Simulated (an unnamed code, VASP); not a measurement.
# One calculation of BeH2, two programs

```
Be H
1.0
     3.31506   -4.06785    0.00000
     3.31506    4.06785    0.00000
     0.00000    0.00000    4.73361
Be H
6 12
Direct
  0.60400 0.39600 0.31018
  0.89600 0.10400 0.31018
  0.39600 0.60400 0.68982
  0.10400 0.89600 0.68982
  0.75000 0.75000 0.00000
  0.25000 0.25000 0.00000
  0.75000 0.25000 0.31018
  0.50000 0.50000 0.50000
  0.67700 0.57300 0.15509
  0.42700 0.32300 0.15509
  0.00000 0.00000 0.50000
  0.82300 0.92700 0.15509
  0.07300 0.17700 0.15509
  0.25000 0.75000 0.68982
  0.57300 0.67700 0.84491
  0.32300 0.42700 0.84491
  0.92700 0.82300 0.84491
  0.17700 0.07300 0.84491
```

Alike in both runs: task single point; functional PBE; k mesh 4 × 4 × 4; occupations gaussian, width 0.1 eV; no spin polarisation.

|  | VASP | unnamed code |
| --- | --- | --- |
| version | VASP 6.6.1 | unnamed code |
| potentials or method | VASP PAW PBE potentials, release 64 (Be, H), cutoff 520 eV | scalar-relativistic, plane waves, PAW |
| valence electrons in the cell | 24 | 24 |

|  | VASP | unnamed code | unnamed code less VASP |
| --- | --- | --- | --- |
| gap on the k mesh at the Fermi level (eV) | 3.87 | 3.88 | +0.010 |
| least direct gap on the mesh (eV) | 3.87 | 3.88 | +0.010 |
| rms of the force components (eV/Å) | 0.619 | 0.619 | +0.0001 |

Atom by atom the forces differ by 0.011 eV/Å (rms over components).

How long it took:

|  | VASP | unnamed code |
| --- | --- | --- |
| wall time | not given | 1.9 s |
| run on | 1 core | 1 thread |
| processor | AMD EPYC 7R43 (Zen 3) | Intel Xeon 6975P-C (Granite Rapids) |
| launch command | `mpirun -np 1 vasp_std > vasp.out` | `dft run input.yaml --threads 1 --pin off --max-ram 2560MiB --backend cpu --events-out ev --progress --plain --runs-dir out` |

Each time is that of a single run on a shared host, so it is rough. A time includes anything else that the run computed. The unnamed code was a development build. These times show the scale of the cost.
